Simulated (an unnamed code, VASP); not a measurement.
**InAs in VASP and in the unnamed code**

File INCAR:

```
SYSTEM = InAs
ALGO     = Normal         ! electronic algorithm
EDIFF    = 1E-6           ! SCF threshold, eV
ENCUT    = 500            ! plane-wave cutoff, eV
GGA      = PS             ! functional
GGA_COMPAT= .False.      
ISIF     = 2              ! what is computed and relaxed
ISMEAR   = 0              ! smearing method
LASPH    = .True.         ! aspherical terms in the spheres
LCHARG   = .False.        ! write CHGCAR
LREAL    = .False.        ! projectors in reciprocal space
LWAVE    = .False.        ! write WAVECAR
NBANDS   = 16             ! bands
NELM     = 120            ! most SCF steps
PREC     = Accurate       ! precision mode
SIGMA    = 0.01           ! smearing width, eV
```

KPOINTS

```
k-points
0
Gamma
  10 10 10
  0 0 0
```

The input POSCAR:

```
InAs
1.0
    0.0000000000      3.0407907593      3.0407907593
    3.0407907593      0.0000000000      3.0407907593
    3.0407907593      3.0407907593      0.0000000000
In As
1 1
Direct
    0.0000000000      0.0000000000      0.0000000000
    0.2500000000      0.2500000000      0.2500000000
```

Input for the unnamed code:

```yaml
crystal:
  lattice:
    - [0.0, 3.0407907593, 3.0407907593]
    - [3.0407907593, 0.0, 3.0407907593]
    - [3.0407907593, 3.0407907593, 0.0]
  atoms:
    - { symbol: In, position: [0.0, 0.0, 0.0] }
    - { symbol: As, position: [0.25, 0.25, 0.25] }
basis:
  ecutwfc: 420
kpoints:
  mp_grid: { grid: [10, 10, 10] }
  band_path:
    path:
      - [[0.0, 0.0, 0.0], [-0.5, -0.5, 0.0], [-0.375, -0.375, 0.25]]
      - [[-0.375, 0.0, 0.375], [0.0, 0.0, 0.0], [0.0, 0.0, 0.5], [-0.5, -0.25, 0.25], [-0.5, -0.5, 0.0]]
    npoints: 10
hamiltonian:
  xc: pbesol
  pseudopotentials: { kind: paw, paw: { folder: soft_1 } }
scf:
  occupations: { method: gaussian, width: 0.01 }
  n_extra_bands: 7
output:
  forces: true
  stress: true
  eigenvalues: true
```

Alike in both runs: task single point; functional PBEsol; k mesh 10 × 10 × 10; occupations gaussian, width 0.01 eV; no spin polarisation.

```csv
,VASP,unnamed code
version,VASP 6.6.1,unnamed code
potentials or method,"VASP PAW PBE potentials, release 64 (In_d, As)","scalar-relativistic, plane waves, PAW"
plane-wave cutoff (eV),500,420
valence electrons in the cell,18,28
```

|  | VASP | unnamed code | unnamed code less VASP |
| --- | --- | --- | --- |
| gap on the k mesh at the Fermi level (eV) | none | none | - |
| pressure (GPa) | 0.2 | 0.2 | -0.08 |

VASP's potentials were made for PBE, not for PBEsol, and the unnamed code warns of the same on its side. A gap of «none» marks a metal or a gap that the smearing closes. VASP's potentials hold 18 valence electrons a cell and the unnamed code's 28, so a difference there can come from the potentials and not from the codes.

Run times:

- unnamed code: 2.2 s of wall time on 2 threads of an Intel Xeon 6975P-C (Granite Rapids), started by `dft run input.yaml --threads 2 --pin off --max-ram 5120MiB --backend cpu --events-out ev --progress --plain --runs-dir out`.

Each run was timed once on a host shared with other jobs, which can slow it. A run may also have computed things that aren't shown. The unnamed code was a development build. These times show the scale of the cost.
